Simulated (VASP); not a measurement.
The system is KMgH3N2.

```
K Mg H N
1.0
     9.34970    0.00000    0.00000
     0.00000    3.66310    0.00000
     0.00000    0.00000    9.89010
K Mg H N
4 4 12 8
Direct
  0.21890 0.75000 0.15400
  0.28110 0.25000 0.65400
  0.71890 0.75000 0.34600
  0.78110 0.25000 0.84600
  0.03210 0.25000 0.39560
  0.46790 0.75000 0.89560
  0.53210 0.25000 0.10440
  0.96790 0.75000 0.60440
  0.22760 0.75000 0.44400
  0.27240 0.25000 0.94400
  0.72760 0.75000 0.05600
  0.77240 0.25000 0.55600
  0.43510 0.04300 0.35700
  0.06490 0.95700 0.85700
  0.93510 0.45700 0.14300
  0.56490 0.54300 0.64300
  0.56490 0.95700 0.64300
  0.93510 0.04300 0.14300
  0.06490 0.54300 0.85700
  0.43510 0.45700 0.35700
  0.12380 0.75000 0.45400
  0.37620 0.25000 0.95400
  0.62380 0.75000 0.04600
  0.87620 0.25000 0.54600
  0.47720 0.25000 0.30480
  0.02280 0.75000 0.80480
  0.97720 0.25000 0.19520
  0.52280 0.75000 0.69520
```

- Program: VASP 6.6.1
- Task: relaxation of the atoms
- Functional: PBE
- Potentials or basis: VASP PAW PBE potentials, release 64 (K_sv, Mg, H, N)
- Cutoff: 520 eV
- k mesh: 3 × 8 × 3
- Occupations: fermi-dirac, width 0.02 eV
- Spin: no spin polarisation

At the start: pressure 4.2 GPa; volume 12.10 Å³/atom.

Problem. Where does the relaxation end?

Solution. Over 25 steps the energy falls by 16.2 meV/atom at a fixed cell; space group Pnma (No. 62, to 0.1 Å) before and after.

Step by step:
| step | energy change (eV) | largest force (eV/Å) | pressure (GPa) |
| --- | --- | --- | --- |
| 1 | 0.0000 | 2.4461 | 4.22 |
| 2 | 2.0639 | 5.0011 | -1.93 |
| 3 | -0.3341 | 0.5249 | 2.04 |
| 4 | -0.3346 | 0.4813 | 2.10 |
| 5 | -0.4136 | 0.5147 | 1.35 |
| 6 | -0.4171 | 0.5536 | 1.16 |
| 7 | -0.4147 | 0.6690 | 1.24 |
| 8 | -0.4379 | 0.1281 | 1.19 |
| 9 | -0.4429 | 0.0643 | 1.11 |
| 10 | -0.4467 | 0.0668 | 0.96 |
| 11 | -0.4486 | 0.0502 | 0.96 |
| 12 | -0.4491 | 0.1175 | 0.96 |
| 13 | -0.4499 | 0.0595 | 0.90 |
| 14 | -0.4502 | 0.0395 | 0.86 |
| 15 | -0.4502 | 0.0434 | 0.85 |
| 16 | -0.4504 | 0.0406 | 0.85 |
| 17 | -0.4509 | 0.0332 | 0.83 |
| 18 | -0.4515 | 0.0487 | 0.80 |
| 19 | -0.4515 | 0.0956 | 0.75 |
| 20 | -0.4517 | 0.0714 | 0.77 |
| 21 | -0.4519 | 0.0552 | 0.78 |
| 22 | -0.4522 | 0.0207 | 0.80 |
| 23 | -0.4522 | 0.0210 | 0.81 |
| 24 | -0.4523 | 0.0206 | 0.81 |
| 25 | -0.4524 | 0.0192 | 0.81 |

Final structure:
```
CELL_PARAMETERS angstrom
9.34970 0.00000 0.00000
0.00000 3.66310 0.00000
0.00000 0.00000 9.89010
ATOMIC_POSITIONS crystal
K 0.21917 0.75000 0.15582
K 0.28083 0.25000 0.65582
K 0.71917 0.75000 0.34418
K 0.78083 0.25000 0.84418
Mg 0.03249 0.25000 0.39440
Mg 0.46751 0.75000 0.89440
Mg 0.53249 0.25000 0.10560
Mg 0.96751 0.75000 0.60560
H 0.23351 0.75000 0.44619
H 0.26649 0.25000 0.94619
H 0.73351 0.75000 0.05381
H 0.76649 0.25000 0.55381
H 0.43382 0.03184 0.35832
H 0.06618 0.96816 0.85832
H 0.93382 0.46816 0.14168
H 0.56618 0.53184 0.64168
H 0.56618 0.96816 0.64168
H 0.93382 0.03184 0.14168
H 0.06618 0.53184 0.85832
H 0.43382 0.46816 0.35832
N 0.12372 0.75000 0.45229
N 0.37628 0.25000 0.95229
N 0.62372 0.75000 0.04771
N 0.87628 0.25000 0.54771
N 0.47919 0.25000 0.30957
N 0.02081 0.75000 0.80957
N 0.97919 0.25000 0.19043
N 0.52081 0.75000 0.69043
```

The PBE relaxation behind this (28 atoms in its input) needed 23 min (wall time) on 4 MPI ranks of AMD EPYC 9R45 (Zen 5). Launch command: `mpirun -np 4 vasp_std > vasp.out`. The host was shared with other jobs.
